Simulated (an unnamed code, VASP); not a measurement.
TiSi2: VASP beside the unnamed code

Contents of INCAR:

```
SYSTEM = TiSi2
PREC = Accurate ; ENCUT = 550
EDIFF = 1E-6 ; ISMEAR = -1
SIGMA = 0.05 ; LREAL = .False.
LASPH = .True. ; NELM = 120
ALGO = Normal ; ISIF = 2
LWAVE = .False. ; LCHARG = .True.
GGA = PE ; LVHAR = .True.
NBANDS = 17 ; GGA_COMPAT = .False.
KPAR = 8
```

Contents of KPOINTS:

```
Automatic mesh
0
Gamma
  12 12 12
  0 0 0
```

POSCAR

```
TiSi2
1.0
   -1.4728720000      1.7121300000      4.2120830000
    1.4728720000     -1.7121300000      4.2120830000
    1.4728720000      1.7121300000     -4.2120830000
Ti Si
1 2
Direct
   -0.0063720000      0.0024430000      0.0062930000
    0.6832990000      0.6675750000      0.0141150000
    0.3370530000      0.3154850000     -0.0051230000
```

File input.yaml:

```yaml
crystal:
  lattice:
    - [-1.472872, 1.71213, 4.212083]
    - [1.472872, -1.71213, 4.212083]
    - [1.472872, 1.71213, -4.212083]
  atoms:
    - { symbol: Ti, position: [-0.006372, 0.002443, 0.006293] }
    - { symbol: Si, position: [0.683299, 0.667575, 0.014115] }
    - { symbol: Si, position: [0.337053, 0.315485, -0.005123] }
kpoints:
  mp_grid: { grid: [12, 12, 12] }
scf:
  occupations: { method: fermi_dirac, width: 0.05 }
hamiltonian:
  xc: pbe
  pseudopotentials: { kind: all_electron, lapw: { basis_error: 0.001 } }
output:
  forces: true
  stress: true
  eigenvalues: true
  populations: true
```

Change from the starting cell: atoms moved at random, drawn with an rms of 0.05 Å.

Alike in both runs: task single point; functional PBE; k mesh 12 × 12 × 12; occupations fermi-dirac, width 0.05 eV; no spin polarisation.

|  | VASP | unnamed code |
| --- | --- | --- |
| version | VASP 6.6.1 | unnamed code |
| potentials or method | VASP PAW PBE potentials, release 64 (Ti_sv, Si), cutoff 550 eV | all-electron LAPW, scalar-relativistic |

```tsv
	VASP	unnamed code	unnamed code less VASP
gap on the k mesh at the Fermi level (eV)	none	none	-
pressure (GPa)	0.5	0.5	+0.04
traceless stress, the component that is largest in VASP (GPa)	0.58	0.58	-0.003
rms of the force components (eV/Å)	0.227	0.227	-0.0003
```

Atom by atom the forces differ by 0.001 eV/Å (rms over components). A gap of «none» marks a metal or a gap that the smearing closes. The unnamed code ran all-electron here, and VASP with PAW potentials.

Time and hardware:

|  | VASP | unnamed code |
| --- | --- | --- |
| wall time | not given | 191 s |
| run on | 8 cores (one MPI rank each) | 2 threads |
| processor | Intel Xeon Platinum 8259CL (Skylake/Cascade Lake) | Intel Xeon at 2.7 GHz |
| launch command | `mpirun -np 8 vasp_std > vasp.out` | `dft run input.yaml --threads 2 --pin off --max-ram 6144MiB --backend cpu --events-out ev --progress --plain --runs-dir out` |

Each time is that of a single run on a host shared with other jobs, which can slow it. A time includes anything else that the run computed. The unnamed code was a development build. These times show the scale of the cost.
